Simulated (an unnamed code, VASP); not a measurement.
# Nb4N: VASP beside the unnamed code

Contents of INCAR:

```
ALGO = Normal
DIPOL = 0.5 0.5 0.348
EDIFF = 1E-6
ENCUT = 520
GGA = PE
IDIPOL = 3
ISIF = 2
ISMEAR = 0
ISPIN = 2
LASPH = True
LCHARG = True
LDIPOL = True
LELF = True
LMAXMIX = 4
LORBIT = 11
LREAL = False
LVACPOTAV = True
LVHAR = True
LWAVE = False
MAGMOM = 0 0 0 0 3
NBANDS = 40
NELM = 150
PREC = Accurate
SIGMA = 0.1
```

KPOINTS

```
k-points
0
Gamma
  8 8 1
```

POSCAR

```
Nb4N
1.0
    3.3111160015      0.0000000000      0.0000000000
    0.0000000000      3.3111160015      0.0000000000
    0.0000000000      0.0000000000     21.7993006655
Nb N
4 1
Direct
    0.5000000000      0.5000000000      0.1834921249
    0.0000000000      0.0000000000      0.2594375887
    0.5000000000      0.5000000000      0.3336918596
    0.0000000000      0.0000000000      0.4036505941
    0.1250000000      0.1250000000      0.5600776306
```

Input for the unnamed code:

```yaml
crystal:
  lattice:
    - [3.3111160015, 0.0, 0.0]
    - [0.0, 3.3111160015, 0.0]
    - [0.0, 0.0, 21.7993006655]
  atoms:
    - { symbol: Nb, position: [0.5, 0.5, 0.1834921249] }
    - { symbol: Nb, position: [0.0, 0.0, 0.2594375887] }
    - { symbol: Nb, position: [0.5, 0.5, 0.3336918596] }
    - { symbol: Nb, position: [0.0, 0.0, 0.4036505941] }
    - { symbol: "N", position: [0.125, 0.125, 0.5600776306], spin: 3.0 }
basis:
  ecutwfc: 420
kpoints:
  mp_grid: { grid: [8, 8, 1] }
hamiltonian:
  xc: pbe
scf:
  occupations: { method: gaussian, width: 0.1 }
output:
  forces: true
  eigenvalues: true
  populations: true
magnetization:
  spin_polarized: true
efield:
  axis: 3
  dipole_correction: true
  ramp_width: 0.04
```

Alike in both runs: task single point; functional PBE; k mesh 8 × 8 × 1; occupations gaussian, width 0.1 eV; collinear spin.

|  | VASP | unnamed code |
| --- | --- | --- |
| version | VASP 6.6.1 | unnamed code |
| potentials or method | VASP PAW PBE potentials, release 64 (Nb_sv, N) | scalar-relativistic, plane waves, PAW |
| plane-wave cutoff (eV) | 520 | 420 |
| valence electrons in the cell | 57 | 57 |

VASP gave:

```
gap on the k mesh at the Fermi level (eV)                     : none
rms of the force components (eV/Å)                            : 0.316
net moment per atom (μB)                                      : 0.41
size of the moment on the site where the two differ most (μB) : 1.84
work function, face that differs most (eV)                    : 3.70
```

Task: Estimate the unnamed code's values.

Result: gap on the k mesh at the Fermi level (eV): none; rms of the force components (eV/Å): 0.316; net moment per atom (μB): 0.40; size of the moment on the site where the two differ most (μB): 2.67; work function, face that differs most (eV): 3.69.

Site moments also hang on the region over which each program counts them. Atom by atom the forces differ by 0.006 eV/Å (rms over components). A gap of «none» marks a metal or a gap that the smearing closes. The unnamed code's warnings: stability check not made.

Cost of the runs:

- unnamed code: 79 s of wall time on 1 thread of an Arm Neoverse V1, started by `dft run input.yaml --threads 1 --pin off --max-ram 3072MiB --backend cpu --events-out ev --progress --plain --runs-dir out`.

Each time is that of a single run on a shared host, so it is rough. A run may also have computed things that aren't shown. The unnamed code was a development build. These times show the scale of the cost.
